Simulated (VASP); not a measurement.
Ra:

```
CELL_PARAMETERS angstrom
-2.57400 2.57400 2.57400
2.57400 -2.57400 2.57400
2.57400 2.57400 -2.57400
ATOMIC_POSITIONS crystal
Ra 0.00000 0.00000 0.00000
```

Base run:

| Property | Result |
| --- | --- |
| Program | VASP 6.6.1 |
| Functional | RPBE |
| Potentials or basis | VASP PAW PBE potentials, release 64 (Ra_sv) |
| Cutoff | 500 eV |
| k mesh | 5 × 5 × 5 |
| Occupations | gaussian, width 0.3 eV |
| Spin | no spin polarisation |

Its results: band gap on the k mesh zero (bands 5 and 6 overlap by 0.42 eV); pressure 0.9 GPa.

Question: The run is repeated on the same cell with these changes: k mesh from 5 × 5 × 5 to 2 × 2 × 2. What comes out?

Answer: Band gap on the k mesh zero (filled and empty bands touch); pressure -3.2 GPa.

Caveats: some runs use coarse meshes; so wide a smearing shifts energies and pressures; the PAW data sets were made with another functional, which shifts forces and pressure a little; spin-orbit coupling is left out, which moves the levels of the heavy elements.

Time and hardware: of two timed runs behind this (RPBE single point), the shorter took 6.6 s of wall time and the longer 11 s, on one MPI rank of AMD EPYC 7R43 (Zen 3). Launch command: `mpirun -np 1 vasp_std > vasp.out`. The hosts were shared with other jobs.
